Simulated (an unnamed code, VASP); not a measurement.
# Two plane-wave programs on AlBP2

File INCAR:

```
PREC = Accurate
ENCUT = 520
EDIFF = 1E-6
ISMEAR = -1
SIGMA = 0.02
LREAL = F
LASPH = T
NELM = 60
ALGO = Normal
ISIF = 2
LWAVE = F
LCHARG = F
GGA = PE
NBANDS = 26
```

File KPOINTS:

```
regular mesh
0
Gamma
  8 8 8
```

The input POSCAR:

```
AlBP2
1.0
   -2.5438907099      2.5438907099      4.8513566524
    2.5438907099     -2.5438907099      4.8513566524
    2.5438907099      2.5438907099     -4.8513566524
B P Al
2 4 2
Direct
    0.0000000000      0.0000000000      0.0000000000
    0.7500000000      0.2500000000      0.5000000000
    0.3750000000      0.3180670455      0.4430670455
    0.0680670455      0.6250000000     -0.0569329545
    0.8750000000      0.9319329545      0.5569329545
    0.6819329545      0.1250000000      0.0569329545
    0.5000000000      0.5000000000      0.0000000000
    0.2500000000      0.7500000000      0.5000000000
```

Input for the unnamed code:

```yaml
crystal:
  lattice:
    - [-2.5438907099, 2.5438907099, 4.8513566524]
    - [2.5438907099, -2.5438907099, 4.8513566524]
    - [2.5438907099, 2.5438907099, -4.8513566524]
  atoms:
    - { symbol: B, position: [0.0, 0.0, 0.0] }
    - { symbol: P, position: [0.375, 0.3180670455, 0.4430670455] }
    - { symbol: B, position: [0.75, 0.25, 0.5] }
    - { symbol: P, position: [0.0680670455, 0.625, -0.0569329545] }
    - { symbol: Al, position: [0.5, 0.5, 0.0] }
    - { symbol: P, position: [0.875, 0.9319329545, 0.5569329545] }
    - { symbol: Al, position: [0.25, 0.75, 0.5] }
    - { symbol: P, position: [0.6819329545, 0.125, 0.0569329545] }
kpoints:
  mp_grid: { grid: [8, 8, 8] }
  band_path:
    path:
      - [[0.0, 0.0, 0.0], [1.462001189502e-17, -1.462001189502e-17, 0.5], [0.25, 0.25, 0.25], [-9.681700682137e-19, 0.5, 9.681700682137e-19], [0.0, 0.0, 0.0], [0.5, 0.5, -0.5], [0.3187401539544, 0.6812598460456, -0.3187401539544]]
      - [[-0.3187401539544, 0.3187401539544, 0.3187401539544], [0.0, 0.0, 0.0]]
      - [[1.462001189502e-17, -1.462001189502e-17, 0.5], [-0.1374803079089, 0.1374803079089, 0.5]]
      - [[0.5, 0.5, -0.1374803079089], [0.5, 0.5, -0.5]]
    npoints: 10
hamiltonian:
  xc: pbe
scf:
  occupations: { method: fermi_dirac, width: 0.02 }
  n_extra_bands: 6
output:
  forces: true
  stress: true
  eigenvalues: true
```

Alike in both runs: task single point; functional PBE; k mesh 8 × 8 × 8; occupations fermi-dirac, width 0.02 eV; no spin polarisation.

|  | VASP | unnamed code |
| --- | --- | --- |
| version | VASP 6.6.1 | unnamed code |
| potentials or method | VASP PAW PBE potentials, release 64 (B, P, Al) | plane waves, PAW |
| plane-wave cutoff (eV) | 520 | 420 |
| valence electrons in the cell | 32 | 32 |

The unnamed code gave:

```
gap on the k mesh at the Fermi level (eV) : 0.88
pressure (GPa)                            : 1.1
rms of the force components (eV/Å)        : 0.060
```

Question: Estimate VASP's values.

Answer: gap on the k mesh at the Fermi level (eV): 0.88; pressure (GPa): 1.0; rms of the force components (eV/Å): 0.059.

Cost of the runs:

|  | unnamed code | VASP |
| --- | --- | --- |
| wall time | 15 s | not given |
| run on | 4 threads | 1 core |
| processor | Intel Xeon at 2.5 GHz (Skylake/Cascade Lake) | Intel Xeon 8259CL |
| launch command | `dft run input.yaml --threads 4 --pin off --max-ram 6451MiB --backend cpu --events-out ev --progress --plain --runs-dir out` | `mpirun -np 1 vasp_std > vasp.out` |

Each time is that of a single run on a host shared with other jobs, which can slow it. A run may also have computed things that aren't shown. The unnamed code was a development build.
